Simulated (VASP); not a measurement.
# InAs (R3m) in VASP: further runs, part 2 of 2

VASP 6.6.1. Earlier steps stand in the parts before.

## (4) Single point, r2SCAN (epitaxial 111 strain +2.0%)

File POSCAR:

```
InAs
1.0
   -0.0641454977      3.0515367848      3.0515367848
    3.0515367848     -0.0641454977      3.0515367848
    3.0515367848      3.0515367848     -0.0641454977
In As
1 1
Direct
   -0.0017193321     -0.0017193321     -0.0017193321
    0.2517193321      0.2517193321      0.2517193321
```

File INCAR.step1:

```
  ALGO = Normal
  EDIFF = 1E-4
  ENCUT = 520
  GGA = PE
  ISMEAR = -1
  LASPH = T
  LCHARG = F
  LREAL = F
  LWAVE = T
  NBANDS = 16
  NELM = 80
  PREC = Accurate
  SIGMA = 0.02
```

File INCAR.step2:

```
  ALGO = Normal
  EDIFF = 1E-6
  ENCUT = 520
  ISIF = 2
  ISMEAR = -1
  ISTART = 1
  LASPH = T
  LCHARG = F
  LMIXTAU = T
  LREAL = F
  LWAVE = F
  METAGGA = R2SCAN
  NBANDS = 16
  NELM = 80
  PREC = Accurate
  SIGMA = 0.02
```

File KPOINTS:

```
k-points
0
Gamma
  8 8 8
```

Potentials or basis: VASP PAW PBE potentials, release 64 (In_d, As).

Launch:

```console
$ cat potpaw_PBE.64/In_d/POTCAR potpaw_PBE.64/As/POTCAR > POTCAR
$ cp INCAR.step1 INCAR
$ mpirun -np 1 vasp_std > vasp.out
$ cp INCAR.step2 INCAR
$ mpirun -np 1 vasp_std > vasp.out
```

OUTCAR:

```text
EDIFF = 1E-6
   ENCUT = 520
   ISIF = 2
   ISMEAR = -1
   ISTART = 1
   LASPH = T
   LREAL = F
   METAGGA = R2SCAN
   NELM = 80
   PREC = Accurate

 ion  position               nearest neighbor table
   1  0.998  0.998  0.998-   2 2.65   2 2.68   2 2.68   2 2.68
   2  0.252  0.252  0.252-   1 2.65   1 2.68   1 2.68   1 2.68

  LATTYP: Found a trigonal (rhomboedric) cell.
 ALAT       =     4.3160014067
 COS(alpha) =     0.4788734808

  Lattice vectors:

 A1 = (  -0.0641454977,   3.0515367848,   3.0515367848)
[... 625 lines left out ...]
      4     -10.9322      2.00000
      5     -10.9230      2.00000
      6      -7.3675      2.00000
[... 8 lines left out ...]
     15      13.3436      0.00000
     16      14.3781      0.00000

 [... further k-points ...]
[... 5 lines left out ...]
  --------------------------------------------------------------------------------------
  -------------------------------------------------------------------------------------
  Total       -0.5484947     -0.5484947     -0.5484947      0.2688442      0.2688442      0.2688442
  in kB      -14.9905237    -14.9905237    -14.9905237      7.3475925      7.3475925      7.3475925
  external PRESSURE =     -14.9905237 kB  Pullay stress =       0.0000000 kB

 VOLUME and BASIS-vectors are now :
 -----------------------------------------------------------------------------
  energy-cutoff  :      520.00
  volume of cell :       58.62
      direct lattice vectors                 reciprocal lattice vectors
    -0.064145498  3.051536785  3.051536785    -0.158773891  0.162183097  0.162183097
     3.051536785 -0.064145498  3.051536785     0.162183097 -0.158773891  0.162183097
     3.051536785  3.051536785 -0.064145498     0.162183097  0.162183097 -0.158773891

 POSITION                                       TOTAL-FORCE (eV/Angst)
 -----------------------------------------------------------------------------------
      6.02855      6.02855      6.02855         0.003248      0.003248      0.003248
      1.52011      1.52011      1.52011        -0.003248     -0.003248     -0.003248
 -----------------------------------------------------------------------------------
    total drift:                                0.000175      0.000175      0.000175

  FREE ENERGIE OF THE ION-ELECTRON SYSTEM (eV)
  ---------------------------------------------------
  free  energy   TOTEN  =       -38.0430201837 eV

  energy  without entropy=      -38.0430068560  energy(sigma->0) =      -38.04301352
```

OSZICAR.step1:

```text
N       E                     dE             d eps       ncg     rms          rms(c)
DAV:   1     0.113483114370E+03    0.11348E+03   -0.82117E+03  2080   0.118E+03
DAV:   2    -0.178933819932E+00   -0.11366E+03   -0.10922E+03  2256   0.295E+02
DAV:   3    -0.776337593299E+01   -0.75844E+01   -0.75462E+01  2728   0.750E+01
DAV:   4    -0.795814111948E+01   -0.19477E+00   -0.19472E+00  2520   0.135E+01
DAV:   5    -0.796720999793E+01   -0.90689E-02   -0.90688E-02  3152   0.244E+00    0.413E+00
DAV:   6    -0.772599310051E+01    0.24122E+00   -0.37278E-01  3256   0.968E+00    0.229E+00
DAV:   7    -0.770542978607E+01    0.20563E-01   -0.10522E-01  2760   0.269E+00    0.707E-01
DAV:   8    -0.770673041798E+01   -0.13006E-02   -0.11966E-02  2672   0.121E+00    0.166E-01
DAV:   9    -0.770736358473E+01   -0.63317E-03   -0.95554E-04  2440   0.274E-01    0.997E-02
DAV:  10    -0.770751808240E+01   -0.15450E-03   -0.16364E-04  2520   0.166E-01    0.506E-02
DAV:  11    -0.770756799006E+01   -0.49908E-04   -0.10631E-04  2200   0.108E-01
   1 F= -.77075680E+01 E0= -.77075580E+01  d E =-.199048E-04
```

Wall time 3.7 min (1 thread of Intel Xeon 8259CL, shared host); peak memory 0.23 GiB.

What came out:

- Free energy: -38.0430 eV
- Pressure: -1.5 GPa
- Largest force: 0.006 eV/Å
- Band gap on the k mesh: 0.21 eV

Forces on the atoms (eV/Å):
```
In   0.003  0.003  0.003
As  -0.003 -0.003 -0.003
```

Stress tensor (GPa, compression positive):
```
-1.50  0.73  0.73
 0.73 -1.50  0.73
 0.73  0.73 -1.50
```

Caveat: the cell differs from its parent crystal (epitaxial 111 strain +2.0%); the PAW data sets were made with another functional, which shifts forces and pressure a little; spin-orbit coupling is left out, which moves the levels of the heavy elements.

## (5) Single point, r2SCAN (epitaxial 111 strain +3.0%)

File POSCAR:

```
InAs
1.0
   -0.0961747055      3.0500534818      3.0500534818
    3.0500534818     -0.0961747055      3.0500534818
    3.0500534818      3.0500534818     -0.0961747055
In As
1 1
Direct
   -0.0025179149     -0.0025179149     -0.0025179149
    0.2525179149      0.2525179149      0.2525179149
```

File INCAR.step1:

```
SYSTEM = InAs
PREC = Accurate ; ENCUT = 520
ISMEAR = -1 ; SIGMA = 0.02
LREAL = .False. ; LASPH = .True.
NELM = 80 ; NBANDS = 16
GGA = PE ; ALGO = Normal
EDIFF = 1E-4 ; LWAVE = .True.
LCHARG = .False.
```

File INCAR.step2:

```
SYSTEM = InAs
PREC = Accurate ; ENCUT = 520
EDIFF = 1E-6 ; ISMEAR = -1
SIGMA = 0.02 ; LREAL = .False.
LASPH = .True. ; NELM = 80
ALGO = Normal ; ISIF = 2
LWAVE = .False. ; LCHARG = .False.
METAGGA = R2SCAN ; LMIXTAU = .True.
NBANDS = 16 ; ISTART = 1
```

File KPOINTS:

```
Automatic mesh
0
Gamma
  8 8 8
  0 0 0
```

Potentials or basis: VASP PAW PBE potentials, release 64 (In_d, As).

Launch:

```console
$ cat potpaw_PBE.64/In_d/POTCAR potpaw_PBE.64/As/POTCAR > POTCAR
$ cp INCAR.step1 INCAR
$ mpirun -np 1 vasp_std > vasp.out
$ cp INCAR.step2 INCAR
$ mpirun -np 1 vasp_std > vasp.out
```

OUTCAR:

```text
SYSTEM = InAs
   PREC = Accurate
   ENCUT = 520
   EDIFF = 1E-6
   ISMEAR = -1
   LREAL = .False.
   LASPH = .True.
   NELM = 80
   ISIF = 2
   METAGGA = R2SCAN
   ISTART = 1

 ion  position               nearest neighbor table
   1  0.997  0.997  0.997-   2 2.65   2 2.69   2 2.69   2 2.69
   2  0.253  0.253  0.253-   1 2.65   1 2.69   1 2.69   1 2.69

  LATTYP: Found a trigonal (rhomboedric) cell.
 ALAT       =     4.3144990506
 COS(alpha) =     0.4682350852

  Lattice vectors:

 A1 = (  -0.0961747055,   3.0500534818,   3.0500534818)
 A2 = (   3.0500534818,  -0.0961747055,   3.0500534818)
 A3 = (   3.0500534818,   3.0500534818,  -0.0961747055)

Analysis of symmetry for initial positions (statically):
=====================================================================
 Subroutine PRICEL returns:
 Original cell was already a primitive cell.

 Routine SETGRP: Setting up the symmetry group for a
 trigonal (rhombohedral) supercell.

 Subroutine GETGRP returns: Found  6 space group operations
 (whereof  6 operations were pure point group operations)
 out of a pool of 12 trial point group operations.

The static configuration has the point symmetry C_3v.

Analysis of symmetry for dynamics (positions and initial velocities):
=====================================================================
 Subroutine PRICEL returns:
 Original cell was already a primitive cell.

 Routine SETGRP: Setting up the symmetry group for a
 trigonal (rhombohedral) supercell.

 Subroutine GETGRP returns: Found  6 space group operations
 (whereof  6 operations were pure point group operations)
 out of a pool of 12 trial point group operations.

The dynamic configuration has the point symmetry C_3v.

 Subroutine INISYM returns: Found  6 space group operations
 (whereof  6 operations are pure point group operations),
 and found     1 'primitive' translations

----------------------------------------------------------------------------------------

                                     Primitive cell

  volume of cell :      59.4314

  direct lattice vectors                    reciprocal lattice vectors
    -0.096174705  3.050053482  3.050053482    -0.156374764  0.161466136  0.161466136
     3.050053482 -0.096174705  3.050053482     0.161466136 -0.156374764  0.161466136
     3.050053482  3.050053482 -0.096174705     0.161466136  0.161466136 -0.156374764

  length of vectors
     4.314499051  4.314499051  4.314499051     0.276759269  0.276759269  0.276759269

  position of ions in fractional coordinates (direct lattice)
     0.997482085  0.997482085  0.997482085
     0.252517915  0.252517915  0.252517915

  ion indices of the primitive-cell ions
   primitive index   ion index
                 1           1
                 2           2

----------------------------------------------------------------------------------------

 KPOINTS: Automatic mesh

Automatic generation of k-mesh.
 Grid dimensions read from file:
 generate k-points for:    8    8    8

 Generating k-lattice:

  Cartesian coordinates                     Fractional coordinates (reciprocal lattice)
    -0.019546846  0.020183267  0.020183267     0.125000000  0.000000000  0.000000000
     0.020183267 -0.019546846  0.020183267     0.000000000  0.125000000  0.000000000
     0.020183267  0.020183267 -0.019546846     0.000000000  0.000000000  0.125000000

  Length of vectors
     0.034594909  0.034594909  0.034594909

  Shift w.r.t. Gamma in fractional coordinates (k-lattice)
     0.000000000  0.000000000  0.000000000

 Subroutine IBZKPT returns following result:
 ===========================================

 Found     65 irreducible k-points:

 Following reciprocal coordinates:
            Coordinates               Weight
  0.000000  0.000000  0.000000      1.000000
  0.125000  0.000000 -0.000000      6.000000
  0.250000  0.000000 -0.000000      6.000000
  0.375000  0.000000  0.000000      6.000000
  0.500000  0.000000 -0.000000      3.000000
  0.125000  0.125000 -0.000000      6.000000
[... 16 lines left out ...]
  0.250000  0.125000  0.125000      6.000000
  0.375000  0.125000  0.125000      6.000000
 [... further k-points ...]
   k-points           NKPTS =     65   k-points in BZ     NKDIM =     65   number of bands    NBANDS=     16
   number of dos      NEDOS =    301   number of ions     NIONS =      2
   total plane-waves  NPLWV =  32768
   dimension x,y,z NGX =    32 NGY =   32 NGZ =   32
   dimension x,y,z NGXF=    64 NGYF=   64 NGZF=   64
   ions per type =               1   1
   NGX,Y,Z   is equivalent  to a cutoff of  12.33, 12.33, 12.33 a.u.
   NGXF,Y,Z  is equivalent  to a cutoff of  24.66, 24.66, 24.66 a.u.
 SYSTEM =  InAs
   PREC   = accura    normal or accurate (medium, high low for compatibility)
   ISTART =      1    job   : 0-new  1-cont  2-samecut
   ICHARG =      0    charge: 1-file 2-atom 10-const
   ISPIN  =      1    spin polarized calculation?
   LNONCOLLINEAR =      F non collinear calculations
   LSORBIT =      F    spin-orbit coupling
   LASPH  =      T    aspherical Exc in radial PAW
   ENCUT  =  520.0 eV  38.22 Ry    6.18 a.u.   8.02  8.02  8.02*2*pi/ulx,y,z
   NELM   =     80;   NELMIN=  2; NELMDL=  0     # of ELM steps
   EDIFF  = 0.1E-05   stopping-criterion for ELM
   LREAL  =      F    real-space projection
   EDIFFG = 0.1E-04   stopping-criterion for IOM
   NSW    =      0    number of steps for IOM
   IBRION =     -1    ionic relax: 0-MD 1-quasi-New 2-CG
   NFREE  =      0    steps in history (QN), initial steepest desc. (CG)
   ISIF   =      2    stress and relaxation
   ISYM   =      2    0-nonsym 1-usesym 2-fastsym
   POTIM  = 0.5000    time-step for ionic-motion
   TEBEG  =    0.0;   TEEND  =   0.0 temperature during run
   PSTRESS=    0.0 pullay stress
   NELECT =      18.0000    total number of electrons
   NUPDOWN=      -1.0000    fix difference up-down
   EMIN   =  10.00;   EMAX   =-10.00  energy-range for DOS
   EFERMI =   0.00;   METHOD = LEGACY
   ISMEAR =    -1;   SIGMA  =   0.02  broadening in eV -4-tet -1-fermi 0-gaus
   EFERMI_NEDOS =   21; number of points for ismear=-14 and -15
   IALGO  =     38    algorithm
   IMIX   =      4    mixing-type and parameters
     AMIX     =   0.40;   BMIX     =  1.00
     AMIX_MAG =   1.60;   BMIX_MAG =  1.00
  volume/ion in A,a.u.               =      29.72       200.53
  Fermi-wavevector in a.u.,A,eV,Ry     =   1.099411  2.077586 16.445438  1.208706
  Thomas-Fermi vector in A             =   2.235806
   LORBIT       =      0    0 simple, 1 ext, 2 COOP (PROOUT), +10 PAW based schemes
   METAGGA = R2SCAN    functional components
   LHFCALC =     F    Hartree Fock is set to
   AEXX    =    0.0000 exact exchange contribution
   IVDW    =     0    specifies the selected vdW correction
   LEPSILON=     F    determine dielectric tensor
   LRPA    =     F    only Hartree local field effects (RPA)
 non-spin polarized calculation
  energy-cutoff  :      520.00
  volume of cell :       59.43
 maximum number of plane-waves:      1624
   NGX = 17   NGY = 17   NGZ = 17

 number of electron      18.0000002 magnetization

 Free energy of the ion-electron system (eV)
  ---------------------------------------------------
  ext. energy  EPLUGINS =         0.00000000
  ---------------------------------------------------
  free energy    TOTEN  =       -38.02341240 eV

  energy without entropy =      -38.02340407  energy(sigma->0) =      -38.02340824

 E-fermi :   3.6732     XC(G=0):  -9.3285

 val. band max:        3.5399608297   @ k =   0.1250   0.0000  -0.0000
 cond. band min:       3.7699405664   @ k =   0.0000   0.0000   0.0000
 fundamental gap:      0.2299797367
 Fermi energy:         3.6731613954

 k-point     1 :       0.0000    0.0000    0.0000
  band No.  band energies     occupation
      1     -11.1640      2.00000
      2     -11.1587      2.00000
      3     -11.1587      2.00000
      4     -11.0436      2.00000
      5     -11.0436      2.00000
      6      -8.2729      2.00000
[... 8 lines left out ...]
     15      13.5680      0.00000
     16      13.5680      0.00000

 k-point     2 :       0.1250    0.0000   -0.0000
  band No.  band energies     occupation
      1     -11.1752      2.00000
      2     -11.1577      2.00000
      3     -11.1541      2.00000
      4     -11.0440      2.00000
      5     -11.0433      2.00000
      6      -8.1282      2.00000
[... 8 lines left out ...]
     15      12.6948      0.00000
     16      12.9311      0.00000
[... 387 lines left out ...]
      5     -11.0404      2.00000
      6      -7.8724      2.00000
[... 8 lines left out ...]
     15      12.6007      0.00000
     16      13.3690      0.00000

 k-point    24 :       0.3750    0.1250    0.1250
  band No.  band energies     occupation
      1     -11.2367      2.00000
      2     -11.1369      2.00000
      3     -11.1351      2.00000
      4     -11.0475      2.00000
      5     -11.0375      2.00000
      6      -7.4325      2.00000
[... 8 lines left out ...]
     15      13.2656      0.00000
     16      14.2198      0.00000

 [... further k-points ...]
[... 5 lines left out ...]
  --------------------------------------------------------------------------------------
  -------------------------------------------------------------------------------------
  Total       -0.8028832     -0.8028832     -0.8028832      0.4006005      0.4006005      0.4006005
  in kB      -21.6444579    -21.6444579    -21.6444579     10.7995556     10.7995556     10.7995556
  external PRESSURE =     -21.6444579 kB  Pullay stress =       0.0000000 kB

 VOLUME and BASIS-vectors are now :
 -----------------------------------------------------------------------------
  energy-cutoff  :      520.00
  volume of cell :       59.43
      direct lattice vectors                 reciprocal lattice vectors
    -0.096174705  3.050053482  3.050053482    -0.156374764  0.161466136  0.161466136
     3.050053482 -0.096174705  3.050053482     0.161466136 -0.156374764  0.161466136
     3.050053482  3.050053482 -0.096174705     0.161466136  0.161466136 -0.156374764

 POSITION                                       TOTAL-FORCE (eV/Angst)
 -----------------------------------------------------------------------------------
      5.98881      5.98881      5.98881         0.005546      0.005546      0.005546
      1.51610      1.51610      1.51610        -0.005546     -0.005546     -0.005546
 -----------------------------------------------------------------------------------
    total drift:                                0.000221      0.000221      0.000221

  FREE ENERGIE OF THE ION-ELECTRON SYSTEM (eV)
  ---------------------------------------------------
  free  energy   TOTEN  =       -38.0234124022 eV

  energy  without entropy=      -38.0234040709  energy(sigma->0) =      -38.02340824
```

Run time: 3.5 min. Hardware: 1 thread of Intel Xeon 8259CL, shared host; peak memory 0.23 GiB.

What came out:

```
Free energy            : -38.0234 eV
Pressure               : -2.2 GPa
Largest force          : 0.010 eV/Å
Band gap on the k mesh : 0.23 eV (least direct gap 0.29 eV)
```

Forces in eV/Å, atoms in the order of the input:
```
In   0.006  0.006  0.006
As  -0.006 -0.006 -0.006
```

Caveat: the cell differs from its parent crystal (epitaxial 111 strain +3.0%); the PAW data sets were made with another functional, which shifts forces and pressure a little; spin-orbit coupling is left out, which moves the levels of the heavy elements. A k mesh can miss the band edges.

## (6) The runs side by side

```csv
cell,gap on the mesh (eV),pressure (GPa),largest force (eV/Å)
"a = 4.321 Å, angles 59.3°, 2 atoms",0.12,0.9,-
"a = 4.317 Å, angles 60.7°, 2 atoms",0.10,-0.8,0.01
"a = 4.316 Å, angles 61.4°, 2 atoms",0.21,-1.5,0.01
"a = 4.314 Å, angles 62.1°, 2 atoms",0.23,-2.2,0.01
```

Alike in all rows: task single point; level r2SCAN; potentials or basis VASP PAW PBE potentials, release 64 (In_d, As); no spin polarisation; k mesh 8 × 8 × 8; cutoff (eV) 520; smearing fermi-dirac 0.02 eV.

Caveats: the PAW data sets were made with another functional, which shifts forces and pressure a little; spin-orbit coupling is left out, which moves the levels of the heavy elements.

Total energies depend on the potentials used, so only differences within one code and one set of settings carry meaning.
